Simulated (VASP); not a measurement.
# Co (Fd-3m) in VASP: notebook

Runs on Co. Level: PBE. Tasks: relaxation of cell and atoms, single point.

Program: VASP 6.6.1. These are calculated values, not measurements. Logs are shortened: lines on timing, memory, paths and dates and some standing lists are left out, and cuts for length are marked.

## Step 1: The cell of the first run

Symmetry: Fd-3m, No. 227, cubic system. The conventional cell has a = 4.627 Å, b = 4.627 Å, c = 4.627 Å, α = 90.00°, β = 90.00°, γ = 90.00°. Co (site symmetry -43m) has 4 Co at 2.00 Å within 2.7 Å.

## Step 2: Relaxation of cell and atoms, PBE

INCAR

```
SYSTEM = Co
  ALGO = Fast
  EDIFF = 1E-7
  EDIFFG = -0.04
  ENCUT = 600
  GGA = PE
  IBRION = 2
  ISIF = 3
  ISMEAR = 0
  LASPH = .TRUE.
  LCHARG = .FALSE.
  LREAL = .FALSE.
  LWAVE = .FALSE.
  NELM = 60
  NSW = 90
  PREC = Accurate
  SIGMA = 0.1
```

KPOINTS

```
k-points
0
G
  6 6 6
  0 0 0
```

POSCAR

```
Co
1.0
    0.0000000000      2.3137151500      2.3137151500
    2.3137151500      0.0000000000      2.3137151500
    2.3137151500      2.3137151500      0.0000000000
Co
2
Direct
    0.5000000000      0.5000000000      0.5000000000
    0.7500000000      0.7500000000      0.7500000000
```

Potentials or basis: VASP PAW PBE potentials, release 64 (Co).

Launch:

```
$ cat potpaw_PBE.64/Co/POTCAR > POTCAR
$ mpirun -np 1 vasp_std > vasp.out
```

OUTCAR:

```text
SYSTEM = Co
   EDIFF = 1E-7
   EDIFFG = -0.04
   ENCUT = 600
   GGA = PE
   IBRION = 2
   ISIF = 3
   ISMEAR = 0
   LASPH = .TRUE.
   LREAL = .FALSE.
   NELM = 60
   NSW = 90
   PREC = Accurate

 ion  position               nearest neighbor table
   1  0.500  0.500  0.500-   2 2.00   2 2.00   2 2.00   2 2.00
   2  0.750  0.750  0.750-   1 2.00   1 2.00   1 2.00   1 2.00

  LATTYP: Found a face centered cubic cell.
 ALAT       =     4.6274303000

  Lattice vectors:

 A1 = (   0.0000000000,   2.3137151500,   2.3137151500)
 A2 = (   2.3137151500,   0.0000000000,   2.3137151500)
 A3 = (   2.3137151500,   2.3137151500,   0.0000000000)

Analysis of symmetry for initial positions (statically):
=====================================================================
 Subroutine PRICEL returns:
 Original cell was already a primitive cell.

 Routine SETGRP: Setting up the symmetry group for a
 face centered cubic supercell.

 Subroutine GETGRP returns: Found 48 space group operations
 (whereof 24 operations were pure point group operations)
 out of a pool of 48 trial point group operations.

The static configuration has the point symmetry T_d .
 The point group associated with its full space group is O_h .

Analysis of symmetry for dynamics (positions and initial velocities):
=====================================================================
 Subroutine PRICEL returns:
 Original cell was already a primitive cell.

 Routine SETGRP: Setting up the symmetry group for a
 face centered cubic supercell.

 Subroutine GETGRP returns: Found 48 space group operations
 (whereof 24 operations were pure point group operations)
 out of a pool of 48 trial point group operations.

The dynamic configuration has the point symmetry T_d .
 The point group associated with its full space group is O_h .

 Subroutine INISYM returns: Found 48 space group operations
 (whereof 24 operations are pure point group operations),
 and found     1 'primitive' translations

----------------------------------------------------------------------------------------

                                     Primitive cell

  volume of cell :      24.7719

  direct lattice vectors                    reciprocal lattice vectors
     0.000000000  2.313715150  2.313715150    -0.216102661  0.216102661  0.216102661
     2.313715150  0.000000000  2.313715150     0.216102661 -0.216102661  0.216102661
     2.313715150  2.313715150  0.000000000     0.216102661  0.216102661 -0.216102661

  length of vectors
     3.272087345  3.272087345  3.272087345     0.374300788  0.374300788  0.374300788

[... 69 lines left out ...]
   ENCUT  =  600.0 eV  44.10 Ry    6.64 a.u.   6.54  6.54  6.54*2*pi/ulx,y,z
   NELM   =     60;   NELMIN=  2; NELMDL= -5     # of ELM steps
   EDIFF  = 0.1E-06   stopping-criterion for ELM
   LREAL  =      F    real-space projection
   EDIFFG = -.4E-01   stopping-criterion for IOM
   NSW    =     90    number of steps for IOM
   IBRION =      2    ionic relax: 0-MD 1-quasi-New 2-CG
   NFREE  =      1    steps in history (QN), initial steepest desc. (CG)
   ISIF   =      3    stress and relaxation
   ISYM   =      2    0-nonsym 1-usesym 2-fastsym
   POTIM  = 0.5000    time-step for ionic-motion
   TEBEG  =    0.0;   TEEND  =   0.0 temperature during run
   PSTRESS=    0.0 pullay stress
   NELECT =      18.0000    total number of electrons
   NUPDOWN=      -1.0000    fix difference up-down
   EMIN   =  10.00;   EMAX   =-10.00  energy-range for DOS
   EFERMI =   0.00;   METHOD = LEGACY
   ISMEAR =     0;   SIGMA  =   0.10  broadening in eV -4-tet -1-fermi 0-gaus
   EFERMI_NEDOS =   21; number of points for ismear=-14 and -15
   IALGO  =     68    algorithm
   IMIX   =      4    mixing-type and parameters
     AMIX     =   0.40;   BMIX     =  1.00
     AMIX_MAG =   1.60;   BMIX_MAG =  1.00
  volume/ion in A,a.u.               =      12.39        83.58
  Fermi-wavevector in a.u.,A,eV,Ry     =   1.471790  2.781279 29.472465  2.166165
  Thomas-Fermi vector in A             =   2.586883
   LORBIT       =      0    0 simple, 1 ext, 2 COOP (PROOUT), +10 PAW based schemes
   GGA     = PE    functional components
   LHFCALC =     F    Hartree Fock is set to
   AEXX    =    0.0000 exact exchange contribution
   IVDW    =     0    specifies the selected vdW correction
   LEPSILON=     F    determine dielectric tensor
   LRPA    =     F    only Hartree local field effects (RPA)
 conjugate gradient relaxation of ions
 non-spin polarized calculation
 RMM-DIIS sequential band-by-band and
 Gauss-broadening in eV      SIGMA  =   0.10
  energy-cutoff  :      600.00
  volume of cell :       24.77
 maximum number of plane-waves:       869
 NGX is ok and might be reduce to    28
   NGX = 13   NGY = 13   NGZ = 13

--------------------------------------- Ionic step        1  -------------------------------------------

 number of electron      17.9999998 magnetization

 Free energy of the ion-electron system (eV)
  ---------------------------------------------------
  ext. energy  EPLUGINS =         0.00000000
  ---------------------------------------------------
  free energy    TOTEN  =       -10.99679658 eV

  energy without entropy =      -10.98361303  energy(sigma->0) =      -10.99020480

------------------------ aborting loop because EDIFF is reached ----------------------------------------

  FORCE on cell =-STRESS in cart. coord.  units (eV):
  Direction    XX          YY          ZZ          XY          YZ          ZX
  --------------------------------------------------------------------------------------
  -------------------------------------------------------------------------------------
  Total        5.1831261      5.1831261      5.1831261      0.0000000      0.0000000      0.0000000
  in kB      335.2298576    335.2298576    335.2298576      0.0000000      0.0000000      0.0000000
  external PRESSURE =     335.2298576 kB  Pullay stress =       0.0000000 kB
[... 95 lines left out ...]
--------------------------------------- Ionic step        4  -------------------------------------------

 number of electron      17.9999989 magnetization

 Free energy of the ion-electron system (eV)
  ---------------------------------------------------
  ext. energy  EPLUGINS =         0.00000000
  ---------------------------------------------------
  free energy    TOTEN  =       -11.41634396 eV

  energy without entropy =      -11.39597063  energy(sigma->0) =      -11.40615730

 E-fermi :   6.4272     XC(G=0): -11.3925

 val. band max:        6.3824421707   @ k =   0.5000   0.3333   0.1667
 cond. band min:       6.4348271587   @ k =  -0.1667   0.1667   0.0000
 fundamental gap:      0.0523849880
 Fermi energy:         6.4272479270

 k-point     1 :       0.0000    0.0000    0.0000
  band No.  band energies     occupation
      1      -0.4996      2.00000
      2       3.3761      2.00000
      3       3.3761      2.00000
      4       3.5383      2.00000
      5       3.5383      2.00000
      6       3.5383      2.00000
      7       5.3662      2.00000
      8       5.3662      2.00000
      9       5.3662      2.00000
     10       6.7086      0.00007
     11       6.7086      0.00007
     12      19.7928      0.00000
     13      19.7929      0.00000
[... 267 lines left out ...]
  FREE ENERGIE OF THE ION-ELECTRON SYSTEM (eV)
  ---------------------------------------------------
  free  energy   TOTEN  =       -11.4163439627 eV

  energy  without entropy=      -11.3959706280  energy(sigma->0) =      -11.40615730

 reached required accuracy - stopping structural energy minimisation
```

CONTCAR:

```text
Co
   1.00000000000000
     0.0000000000000000    2.4526443786252918    2.4526443786252918
     2.4526443786252918    0.0000000000000000    2.4526443786252918
     2.4526443786252918    2.4526443786252918    0.0000000000000000
  Co
     2
Direct
     0.5000000000000000    0.5000000000000000    0.5000000000000000
     0.7500000000000000    0.7500000000000000    0.7500000000000000

  0.00000000E+00  0.00000000E+00  0.00000000E+00
  0.00000000E+00  0.00000000E+00  0.00000000E+00
```

Run time: 47 s. Hardware: 1 thread of Intel Xeon 6975P-C (Granite Rapids), shared host; peak memory 0.15 GiB.

What came out:

- Free energy: -11.4163 eV
- Relaxed volume: 14.75 Å³/atom
- Relaxed cell: a = 3.469 Å, b = 3.469 Å, c = 3.469 Å, α = 60.00°, β = 60.00°, γ = 60.00°
- Space group after relaxing (to 0.05 Å): Fd-3m (No. 227)
- Energy gained by relaxing: 209.8 meV/atom
- Ionic steps: 4
- Pressure after relaxing: -0.1 GPa
- Band gap on the k mesh: zero (band 9 reaches 6.84 eV, above the bottom of band 10 at 6.15 eV)

The path:
| step | energy change (eV) | largest force (eV/Å) | pressure (GPa) | volume (Å³) |
| --- | --- | --- | --- | --- |
| 1 | 0.0000 | 0.0000 | 33.52 | 24.77 |
| 2 | -0.0896 | 0.0000 | -15.48 | 35.27 |
| 3 | -0.4193 | 0.0000 | -0.52 | 29.61 |
| 4 | -0.4195 | 0.0000 | -0.07 | 29.51 |

Final structure:
```
CELL_PARAMETERS angstrom
0.00000 2.45264 2.45264
2.45264 0.00000 2.45264
2.45264 2.45264 0.00000
ATOMIC_POSITIONS crystal
Co 0.50000 0.50000 0.50000
Co 0.75000 0.75000 0.75000
```

Caveat: the k points lie up to 0.37 Å⁻¹ apart in the final cell; the volume moved by over 15 % at a fixed basis, so the end points are rough; the run has no spin polarisation.

## Step 3: Single point, PBE, collinear spin, ferromagnetic start

INCAR

```
PREC     = Accurate       # precision mode
ENCUT    = 520            # plane-wave cutoff, eV
EDIFF    = 1E-6           # SCF threshold, eV
ISMEAR   = 0              # smearing method
SIGMA    = 0.1            # smearing width, eV
LREAL    = F              # projectors in reciprocal space
LASPH    = T              # aspherical terms in the spheres
NELM     = 150            # most SCF steps
ALGO     = Fast           # electronic algorithm
ISIF     = 2              # what is computed and relaxed
LWAVE    = F              # write WAVECAR
LCHARG   = T              # write CHGCAR
ISPIN    = 2              # spin polarisation
MAGMOM   = 3 3            # initial moments
LORBIT   = 11             # projections on sites
LMAXMIX  = 4              # l up to which the mixer works
GGA      = PE             # functional
LELF     = T              # ELF
LVHAR    = T            
NBANDS   = 20             # bands
```

KPOINTS

```
Automatic mesh
0
Gamma
  6 6 6
```

POSCAR is that of step 2.

Potentials or basis: VASP PAW PBE potentials, release 64 (Co).

Launch:

```
$ cat potpaw_PBE.64/Co/POTCAR > POTCAR
$ mpirun -np 1 vasp_std > vasp.out
```

Wall time 27 s (1 thread of Intel Xeon 6975P-C (Granite Rapids), shared host); peak memory 0.15 GiB.

It converged, with:

- Free energy: -10.9970 eV
- Pressure: 33.1 GPa
- Band gap on the k mesh: zero (filled and empty bands overlap)
- Net moment: -0.03 μB per cell
- Valence electrons inside the program's atomic spheres: Co 8.67

Levels at points of the mesh, in eV from the Fermi level:
Spin up:
```csv
k point,band 6,band 7,band 8,band 9,band 10,band 11,band 12,band 13
"(0.00, 0.00, 0.00)",-3.57,-1.34,-1.34,-1.34,0.41,0.41,15.10,15.10
"(0.50, 0.00, 0.00)",-3.60,-1.89,-0.72,-0.72,0.13,0.13,1.89,11.25
"(0.50, 0.50, 0.00)",-2.26,-1.71,-1.71,0.34,0.34,2.21,2.21,5.37
```
Spin down:
| k point | band 5 | band 6 | band 7 | band 8 | band 9 | band 10 | band 11 | band 12 | band 13 | band 14 |
| --- | --- | --- | --- | --- | --- | --- | --- | --- | --- | --- |
| (0.00, 0.00, 0.00) | -3.58 | -3.58 | -1.35 | -1.35 | -1.35 | 0.39 | 0.39 | 15.11 | 15.11 | 15.11 |
| (0.50, 0.00, 0.00) | -3.61 | -3.61 | -1.88 | -0.74 | -0.74 | 0.11 | 0.11 | 1.88 | 11.26 | 11.26 |
| (0.50, 0.50, 0.00) | -2.27 | -2.27 | -1.73 | -1.73 | 0.33 | 0.33 | 2.20 | 2.20 | 5.38 | 5.38 |

Caveat: the k points lie up to 0.39 Å⁻¹ apart; the starting moments collapsed, and a magnetic state may lie lower.
